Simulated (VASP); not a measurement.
Here is a VASP 6.6.1 calculation.

The input POSCAR:

```
NiO
1.0
    0.0000000000      2.0913095100      2.0913095100
    2.0913095100      0.0000000000      2.0913095100
    2.0913095100      2.0913095100      0.0000000000
Ni O
1 1
Direct
    0.0000000000      0.0000000000      0.0000000000
    0.5000000000      0.5000000000      0.5000000000
```

Contents of INCAR.step1:

```
SYSTEM = NiO
PREC = Accurate
ENCUT = 660
ISMEAR = 0
SIGMA = 0.05
LREAL = .False.
LASPH = .True.
NELM = 200
ISPIN = 2
MAGMOM = 1.88 0.27
LMAXMIX = 4
LDAU = .True.
LDAUTYPE = 2
LDAUL = 2 -1
LDAUU = 2 0
LDAUJ = 0 0
NBANDS = 19
GGA = PE
ALGO = Normal
EDIFF = 1E-5
LWAVE = .True.
LCHARG = .False.
GGA_COMPAT = .False.
```

File INCAR.step2:

```
SYSTEM = NiO
PREC = Accurate
ENCUT = 660
EDIFF = 1E-6
ISMEAR = 0
SIGMA = 0.05
LREAL = .False.
LASPH = .True.
NELM = 200
ALGO = Normal
ISIF = 2
LWAVE = .False.
LCHARG = .True.
ISPIN = 2
MAGMOM = 1.88 0.27
LORBIT = 11
LMAXMIX = 4
LDAU = .True.
LDAUTYPE = 2
LDAUL = 2 -1
LDAUU = 2 0
LDAUJ = 0 0
LDAUPRINT = 1
METAGGA = R2SCAN
LMIXTAU = .True.
LELF = .True.
LVHAR = .True.
NBANDS = 19
ISTART = 1
GGA_COMPAT = .False.
```

KPOINTS

```
Automatic mesh
0
Gamma
  8 8 8
  0 0 0
```

Potentials or basis: VASP PAW PBE potentials, release 64 (Ni, O).

Command:

```bash
$ cat potpaw_PBE.64/Ni/POTCAR potpaw_PBE.64/O/POTCAR > POTCAR
$ cp INCAR.step1 INCAR
$ mpirun -np 1 vasp_std > vasp.out
$ cp INCAR.step2 INCAR
$ mpirun -np 1 vasp_std > vasp.out
```

(1) Estimate the site moments.

(2) What does it give for the net moment?

(3) Predict the pressure.

(4) Estimate the band gap on the k mesh.

## Answers

(1) Ni +1.76; O +0.23 μB.

(2) 2.00 μB per cell.

(3) -0.5 GPa.

(4) 1.81 eV (least direct gap 2.78 eV).

Caveat: the PAW data sets were made with another functional, which shifts forces and pressure a little; a cell with one magnetic atom can't hold antiferromagnetic order, which such compounds often take.

The r2SCAN+U single point behind this (2 atoms in its input) took 4.2 min of wall time on one MPI rank of Intel Xeon 8481C. The host was shared, so the time is rough.
